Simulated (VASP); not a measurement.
# Al2H (Cm) in VASP: single point with PBE

Aim: the single point of Al2H with PBE.

Program: VASP 6.6.1. These are calculated values, not measurements. Logs are shortened: lines on timing, memory, paths and dates and some standing lists are left out, and cuts for length are marked.

## (1) The cell of the first run

It takes space group Cm (No. 8, monoclinic). Conventional cell: a = 5.076 Å, b = 2.938 Å, c = 4.925 Å, α = 90.00°, β = 90.85°, γ = 90.00°. Within 3.2 Å of Al (site symmetry m) lie 3 H at 2.45 to 2.53 Å and 12 Al at 2.83 to 3.17 Å. Within 2.5 Å of Al (site symmetry m) lie 3 H at 1.87 to 1.89 Å. Within 2.5 Å of H (site symmetry m) lie 4 Al at 1.87 to 2.45 Å.

## (2) Single point, PBE

File INCAR:

```
SYSTEM = Al2H
PREC = Accurate
ENCUT = 500
EDIFF = 1E-6
ISMEAR = 0
SIGMA = 0.2
LREAL = .False.
LASPH = .True.
NELM = 120
ALGO = Normal
ISIF = 2
LWAVE = .False.
LCHARG = .False.
GGA = PE
NBANDS = 10
GGA_COMPAT = .False.
```

File KPOINTS:

```
regular mesh
0
Gamma
  7 7 4
  0 0 0
```

File POSCAR:

```
Al2H
1.0
    2.5331124986     -1.4688646310      0.1541564101
    2.5331124986      1.4688646310      0.1541564101
   -0.3724564165      0.0000000000      4.9112850744
Al H
2 1
Direct
    0.6929638905      0.6929638905      0.5202650227
    0.0291283161      0.0291283161     -0.0170398647
    0.3679078034      0.3679078034      0.1467748320
```

Potentials or basis: VASP PAW PBE potentials, release 64 (Al, H).

Launch:

```
$ cat potpaw_PBE.64/Al/POTCAR potpaw_PBE.64/H/POTCAR > POTCAR
$ mpirun -np 1 vasp_std > vasp.out
```

OUTCAR:

```text
SYSTEM = Al2H
   PREC = Accurate
   ENCUT = 500
   EDIFF = 1E-6
   ISMEAR = 0
   LREAL = .False.
   LASPH = .True.
   NELM = 120
   ISIF = 2
   GGA = PE

 ion  position               nearest neighbor table
   1  0.693  0.693  0.520-   2 2.83   2 2.85   2 2.85   2 3.13   2 3.13   2 3.17
   2  0.029  0.029  0.983-   3 1.87   3 1.87   3 1.89   1 2.83   1 2.85   1 2.85   1 3.13   1 3.13
                             1 3.17
   3  0.368  0.368  0.147-   2 1.87   2 1.87   2 1.89

  LATTYP: Found a base centered monoclinic cell.
 ALAT       =     5.0755977498
 B/A-ratio  =     0.5787947365
 C/A-ratio  =     0.9704054638
 COS(beta)  =    -0.0149098593

  Lattice vectors:

 A1 = (   2.5331124986,  -1.4688646310,   0.1541564101)
 A2 = (   2.5331124986,   1.4688646310,   0.1541564101)
 A3 = (  -0.3724564165,   0.0000000000,   4.9112850744)

Analysis of symmetry for initial positions (statically):
=====================================================================
 Subroutine PRICEL returns:
 Original cell was already a primitive cell.

 Routine SETGRP: Setting up the symmetry group for a
 base centered monoclinic supercell.

 Subroutine GETGRP returns: Found  2 space group operations
 (whereof  2 operations were pure point group operations)
 out of a pool of  4 trial point group operations.

The static configuration has the point symmetry C_1h.

Analysis of symmetry for dynamics (positions and initial velocities):
=====================================================================
 Subroutine PRICEL returns:
 Original cell was already a primitive cell.

 Routine SETGRP: Setting up the symmetry group for a
 base centered monoclinic supercell.

 Subroutine GETGRP returns: Found  2 space group operations
 (whereof  2 operations were pure point group operations)
 out of a pool of  4 trial point group operations.

The dynamic configuration has the point symmetry C_1h.

 Subroutine INISYM returns: Found  2 space group operations
 (whereof  2 operations are pure point group operations),
 and found     1 'primitive' translations

----------------------------------------------------------------------------------------

                                     Primitive cell

  volume of cell :      36.7165

  direct lattice vectors                    reciprocal lattice vectors
     2.533112499 -1.468864631  0.154156410     0.196478845 -0.340398965  0.014900338
     2.533112499  1.468864631  0.154156410     0.196478845  0.340398965  0.014900338
    -0.372456416  0.000000000  4.911285074    -0.012334236  0.000000000  0.202677307

  length of vectors
     2.932232329  2.932232329  4.925387788     0.393315919  0.393315919  0.203052270

  position of ions in fractional coordinates (direct lattice)
     0.692963891  0.692963891  0.520265023
     0.029128316  0.029128316  0.982960135
     0.367907803  0.367907803  0.146774832

  ion indices of the primitive-cell ions
   primitive index   ion index
                 1           1
                 2           2
                 3           3

----------------------------------------------------------------------------------------

 KPOINTS: regular mesh

Automatic generation of k-mesh.
 Grid dimensions read from file:
 generate k-points for:    7    7    4

 Generating k-lattice:

  Cartesian coordinates                     Fractional coordinates (reciprocal lattice)
     0.028068406 -0.048628424  0.002128620     0.142857143 -0.000000000  0.000000000
     0.028068406  0.048628424  0.002128620    -0.000000000  0.142857143  0.000000000
    -0.003083559  0.000000000  0.050669327     0.000000000  0.000000000  0.250000000

  Length of vectors
     0.056187988  0.056187988  0.050763067

  Shift w.r.t. Gamma in fractional coordinates (k-lattice)
     0.000000000  0.000000000  0.000000000

 Subroutine IBZKPT returns following result:
 ===========================================

 Found     60 irreducible k-points:

 Following reciprocal coordinates:
            Coordinates               Weight
  0.000000  0.000000  0.000000      1.000000
  0.142857  0.000000  0.000000      4.000000
  0.285714  0.000000  0.000000      4.000000
  0.428571  0.000000  0.000000      4.000000
  0.142857  0.142857  0.000000      2.000000
  0.285714  0.142857  0.000000      4.000000
[... 16 lines left out ...]
 -0.142857 -0.000000  0.250000      4.000000
  0.142857  0.142857  0.250000      2.000000
 [... further k-points ...]
   k-points           NKPTS =     60   k-points in BZ     NKDIM =     60   number of bands    NBANDS=     10
   number of dos      NEDOS =    301   number of ions     NIONS =      3
   total plane-waves  NPLWV =  20736
   dimension x,y,z NGX =    24 NGY =   24 NGZ =   36
   dimension x,y,z NGXF=    48 NGYF=   48 NGZF=   72
   ions per type =               2   1
   NGX,Y,Z   is equivalent  to a cutoff of  13.61, 13.61, 12.15 a.u.
   NGXF,Y,Z  is equivalent  to a cutoff of  27.21, 27.21, 24.30 a.u.
 SYSTEM =  Al2H
   PREC   = accura    normal or accurate (medium, high low for compatibility)
   ISTART =      0    job   : 0-new  1-cont  2-samecut
   ICHARG =      2    charge: 1-file 2-atom 10-const
   ISPIN  =      1    spin polarized calculation?
   LNONCOLLINEAR =      F non collinear calculations
   LSORBIT =      F    spin-orbit coupling
   LASPH  =      T    aspherical Exc in radial PAW
   ENCUT  =  500.0 eV  36.75 Ry    6.06 a.u.   5.35  5.35  8.98*2*pi/ulx,y,z
   NELM   =    120;   NELMIN=  2; NELMDL= -5     # of ELM steps
   EDIFF  = 0.1E-05   stopping-criterion for ELM
   LREAL  =      F    real-space projection
   EDIFFG = 0.1E-04   stopping-criterion for IOM
   NSW    =      0    number of steps for IOM
   IBRION =     -1    ionic relax: 0-MD 1-quasi-New 2-CG
   NFREE  =      0    steps in history (QN), initial steepest desc. (CG)
   ISIF   =      2    stress and relaxation
   ISYM   =      2    0-nonsym 1-usesym 2-fastsym
   POTIM  = 0.5000    time-step for ionic-motion
   TEBEG  =    0.0;   TEEND  =   0.0 temperature during run
   PSTRESS=    0.0 pullay stress
   NELECT =       7.0000    total number of electrons
   NUPDOWN=      -1.0000    fix difference up-down
   EMIN   =  10.00;   EMAX   =-10.00  energy-range for DOS
   EFERMI =   0.00;   METHOD = LEGACY
   ISMEAR =     0;   SIGMA  =   0.20  broadening in eV -4-tet -1-fermi 0-gaus
   EFERMI_NEDOS =   21; number of points for ismear=-14 and -15
   IALGO  =     38    algorithm
   IMIX   =      4    mixing-type and parameters
     AMIX     =   0.40;   BMIX     =  1.00
     AMIX_MAG =   1.60;   BMIX_MAG =  1.00
  volume/ion in A,a.u.               =      12.24        82.59
  Fermi-wavevector in a.u.,A,eV,Ry     =   0.942223  1.780544 12.079043  0.887785
  Thomas-Fermi vector in A             =   2.069812
   LORBIT       =      0    0 simple, 1 ext, 2 COOP (PROOUT), +10 PAW based schemes
   GGA     = PE    functional components
   LHFCALC =     F    Hartree Fock is set to
   AEXX    =    0.0000 exact exchange contribution
   IVDW    =     0    specifies the selected vdW correction
   LEPSILON=     F    determine dielectric tensor
   LRPA    =     F    only Hartree local field effects (RPA)
 non-spin polarized calculation
 Gauss-broadening in eV      SIGMA  =   0.20
  energy-cutoff  :      500.00
  volume of cell :       36.72
 maximum number of plane-waves:       949
 NGX is ok and might be reduce to    24
   NGX = 11   NGY = 11   NGZ = 17

 number of electron       7.0000001 magnetization

 Free energy of the ion-electron system (eV)
  ---------------------------------------------------
  ext. energy  EPLUGINS =         0.00000000
  ---------------------------------------------------
  free energy    TOTEN  =       -10.17137819 eV

  energy without entropy =      -10.15285009  energy(sigma->0) =      -10.16211414

 E-fermi :   7.5647     XC(G=0): -10.1486

 val. band max:        7.5640908164   @ k =   0.4286   0.2857   0.5000
 cond. band min:       7.5709205722   @ k =  -0.2857   0.1429   0.5000
 fundamental gap:      0.0068297558
 Fermi energy:         7.5647020459

 k-point     1 :       0.0000    0.0000    0.0000
  band No.  band energies     occupation
      1      -4.4753      2.00000
      2       1.0462      2.00000
      3       2.6122      2.00000
      4      14.7689      0.00000
      5      17.1121      0.00000
      6      17.1996      0.00000
      7      17.2159      0.00000
      8      17.2384      0.00000
      9      18.4421      0.00000
     10      19.7106      0.00000

 k-point     2 :       0.1429    0.0000    0.0000
  band No.  band energies     occupation
      1      -4.0270      2.00000
      2       1.4555      2.00000
      3       3.0634      2.00000
      4      11.5898      0.00000
      5      14.5344      0.00000
      6      14.7818      0.00000
      7      17.3625      0.00000
      8      17.8915      0.00000
      9      18.7788      0.00000
     10      19.4317      0.00000

 k-point     3 :       0.2857    0.0000    0.0000
  band No.  band energies     occupation
      1      -2.7093      2.00000
      2       2.5878      2.00000
      3       4.3976      2.00000
      4       7.2911      1.94700
      5      11.6906      0.00000
      6      13.1480      0.00000
      7      13.6263      0.00000
      8      14.4711      0.00000
      9      18.0053      0.00000
     10      18.2955      0.00000
[... 248 lines left out ...]
 k-point    23 :      -0.1429   -0.0000    0.2500
  band No.  band energies     occupation
      1      -3.7346      2.00000
      2      -0.2708      2.00000
      3       5.4635      2.00000
      4      11.6670      0.00000
      5      13.8300      0.00000
      6      15.0772      0.00000
      7      15.1055      0.00000
      8      16.5174      0.00000
      9      17.7591      0.00000
     10      18.8255      0.00000

 k-point    24 :       0.1429    0.1429    0.2500
  band No.  band energies     occupation
      1      -3.7184      2.00000
      2      -0.3168      2.00000
      3       5.5511      2.00000
      4      11.5679      0.00000
      5      13.9014      0.00000
      6      14.9985      0.00000
      7      15.1243      0.00000
      8      16.6798      0.00000
      9      17.8382      0.00000
     10      18.8586      0.00000

 [... further k-points ...]

------------------------ aborting loop because EDIFF is reached ----------------------------------------

  FORCE on cell =-STRESS in cart. coord.  units (eV):
  Direction    XX          YY          ZZ          XY          YZ          ZX
  --------------------------------------------------------------------------------------
  -------------------------------------------------------------------------------------
  Total       -0.0072362     -0.0122778      0.0486520      0.0000000      0.0000000      0.0766116
  in kB       -0.3157624     -0.5357594      2.1230017      0.0000000      0.0000000      3.3430576
  external PRESSURE =       0.4238266 kB  Pullay stress =       0.0000000 kB

 VOLUME and BASIS-vectors are now :
 -----------------------------------------------------------------------------
  energy-cutoff  :      500.00
  volume of cell :       36.72
      direct lattice vectors                 reciprocal lattice vectors
     2.533112499 -1.468864631  0.154156410     0.196478845 -0.340398965  0.014900338
     2.533112499  1.468864631  0.154156410     0.196478845  0.340398965  0.014900338
    -0.372456416  0.000000000  4.911285074    -0.012334236  0.000000000  0.202677307

 POSITION                                       TOTAL-FORCE (eV/Angst)
 -----------------------------------------------------------------------------------
      3.31693      0.00000      2.76882        -0.015972      0.000000      0.027928
     -0.21854      0.00000      4.83658         0.030781      0.000000     -0.023987
      1.80924      0.00000      0.83428        -0.014809      0.000000     -0.003941
 -----------------------------------------------------------------------------------
    total drift:                                0.000048     -0.000000      0.000054

  FREE ENERGIE OF THE ION-ELECTRON SYSTEM (eV)
  ---------------------------------------------------
  free  energy   TOTEN  =       -10.1713781891 eV

  energy  without entropy=      -10.1528500898  energy(sigma->0) =      -10.16211414
```

It took 35 s on 1 thread of Intel Xeon 8259CL, shared host; peak memory 0.16 GiB.

What came out:

| Quantity | Value |
| --- | --- |
| Free energy | -10.1714 eV |
| Pressure | 0.0 GPa |
| Largest force | 0.039 eV/Å |

Forces on the atoms (eV/Å):
```
Al  -0.016  0.000  0.028
Al   0.031  0.000 -0.024
H   -0.015  0.000 -0.004
```

Stress tensor (GPa, compression positive):
```
-0.03  0.00  0.33
 0.00 -0.05  0.00
 0.33  0.00  0.21
```

Levels at points of the mesh, in eV from the Fermi level:
```tsv
k point	band 1	band 2	band 3	band 4	band 5	band 6
(0.00, 0.00, 0.00)	-12.04	-6.52	-4.95	7.20	9.55	9.63
(0.00, 0.00, 0.50)	-11.25	-9.47	0.49	2.26	8.70	10.43
```
